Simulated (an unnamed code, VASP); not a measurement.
Two plane-wave programs on ScAs3

```
Sc As
1.0
     4.24508    0.00000    0.00000
     0.00000    4.24508    0.00000
     0.00000    0.00000    4.24508
Sc As
1 3
Direct
  0.00000 0.00000 0.00000
  0.00000 0.50000 0.50000
  0.50000 0.00000 0.50000
  0.50000 0.50000 0.00000
```

Alike in both runs: functional PBE; k mesh 4 × 4 × 4; occupations methfessel-paxton of order 1, width 0.001 eV; no spin polarisation.

The unnamed code relaxed the structure, and its values are those at the end. VASP's run is a single point on that final structure, the one shown.

```csv
,VASP,unnamed code
version,VASP 6.6.1,unnamed code
potentials or method,"VASP PAW PBE potentials, release 64 (Sc_sv, As), cutoff 500 eV",PAW plane waves
valence electrons in the cell,26,56
```

The unnamed code gave:

```
gap on the k mesh at the Fermi level (eV) : none
pressure (GPa)                            : 0.0
```

Problem. Which values does VASP return?

Solution. gap on the k mesh at the Fermi level (eV): none; pressure (GPa): 0.2.

A gap of «none» marks a metal or a gap that the smearing closes. With one functional, cell and mesh, what is left measures potentials, basis and numerics. VASP's potentials hold 26 valence electrons a cell and the unnamed code's 56, so a difference there can come from the potentials and not from the codes.

The k mesh is coarse, so the values compare programs but aren't converged.
